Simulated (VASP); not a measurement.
Input of a VASP 6.6.1 run:

Contents of INCAR:

```
PREC     = Accurate       # precision mode
ENCUT    = 520            # plane-wave cutoff, eV
EDIFF    = 1E-6           # SCF threshold, eV
ISMEAR   = -1             # smearing method
SIGMA    = 0.02           # smearing width, eV
LREAL    = Auto         
LASPH    = True           # aspherical terms in the spheres
NELM     = 60             # most SCF steps
ALGO     = Normal         # electronic algorithm
ISIF     = 2              # what is computed and relaxed
LWAVE    = False          # write WAVECAR
LCHARG   = False          # write CHGCAR
GGA      = PE             # functional
IVDW     = 12             # dispersion correction
IBRION   = 2              # ionic algorithm
NSW      = 35             # ionic steps
EDIFFG   = -0.3           # ionic threshold
```

File KPOINTS:

```
Automatic mesh
0
Gamma
  1 1 1
```

Contents of POSCAR:

```
CF4
1.0
    8.4371370000      0.0000000000      0.0000000000
    0.0000000000      8.4371370000      0.0000000000
    0.0000000000      0.0000000000      8.4371370000
C F
6 24
Direct
    0.2008842000      0.5641983000      0.0309762000
    0.9123099000      0.1298769000      0.8896953000
    0.6649600000      0.6297532000      0.1249462000
    0.5629890000      0.0666705000      0.6037636000
    0.0658798000      0.4578454000      0.6008990000
    0.4680919000      0.0524314000      0.0683233000
    0.2276570000      0.7160472000     -0.0013644000
    0.2461105000      0.5331947000      0.1786723000
    0.0471132000      0.5335521000      0.0156120000
    0.2826560000      0.4739992000     -0.0690151000
    0.9642391000      0.2781022000      0.8773105000
    0.7636256000      0.1305015000      0.9417853000
    0.9182025000      0.0601989000      0.7485180000
    1.0031723000      0.0507049000      0.9911674000
    0.5199309000      0.6909062000      0.1180423000
    0.7281515000      0.6602484000      0.2660052000
    0.6573035000      0.4738722000      0.1034223000
    0.7544539000      0.6939858000      0.0123150000
    0.6104828000      0.1329070000      0.7385888000
    0.4166671000      0.0109670000      0.6213078000
    0.5647317000      0.1744277000      0.4888458000
    0.6600744000     -0.0516198000      0.5663121000
    0.2040472000      0.3971669000      0.6461614000
   -0.0213079000      0.4904754000      0.7279988000
    0.0909023000      0.5900948000      0.5190166000
   -0.0101223000      0.3536443000      0.5104192000
    0.5475317000      0.1745595000      0.1282801000
    0.3749953000     -0.0093002000      0.1794224000
    0.3799902000      0.1014305000     -0.0527468000
    0.5698504000     -0.0569641000      0.0183374000
```

Potentials or basis: VASP PAW PBE potentials, release 64 (C, F).

The run is started by

```sh
$ cat potpaw_PBE.64/C/POTCAR potpaw_PBE.64/F/POTCAR > POTCAR
$ mpirun -np 1 vasp_gam > vasp.out
```

Question: Predict the energy gained by relaxing.

Answer: 37.8 meV/atom.

Question: What does it give for the dispersion energy per atom?

Answer: -0.028 eV.

Step by step:
| step | energy change (eV) | largest force (eV/Å) | pressure (GPa) |
| --- | --- | --- | --- |
| 1 | 0.0000 | 1.2745 | 3.38 |
| 2 | -0.0475 | 2.0674 | -0.86 |
| 3 | -0.2086 | 1.0673 | 1.05 |
| 4 | -0.3606 | 0.8198 | 0.71 |
| 5 | -0.3683 | 1.2991 | 0.63 |
| 6 | -0.4682 | 0.8141 | 0.90 |
| 7 | -0.5510 | 0.8339 | 1.49 |
| 8 | -0.6718 | 0.6499 | 1.17 |
| 9 | -0.8432 | 0.6492 | 0.22 |
| 10 | -0.9506 | 0.5473 | 0.39 |
| 11 | -0.9647 | 1.0423 | 0.49 |
| 12 | -1.0409 | 0.8057 | 0.59 |
| 13 | -1.1146 | 0.4235 | 0.82 |
| 14 | -1.1335 | 0.2327 | 0.40 |

Caveat: the k points lie up to 0.74 Å⁻¹ apart; the relaxation stopped at a loose force limit of 0.3 eV/Å, so its end isn't a converged minimum.

Time and hardware: the PBE+D3(BJ) relaxation behind this (30 atoms in its input) took 17 min of wall time on one MPI rank of Intel Xeon Platinum 8259CL (Skylake/Cascade Lake). The host was shared, so the time is rough.
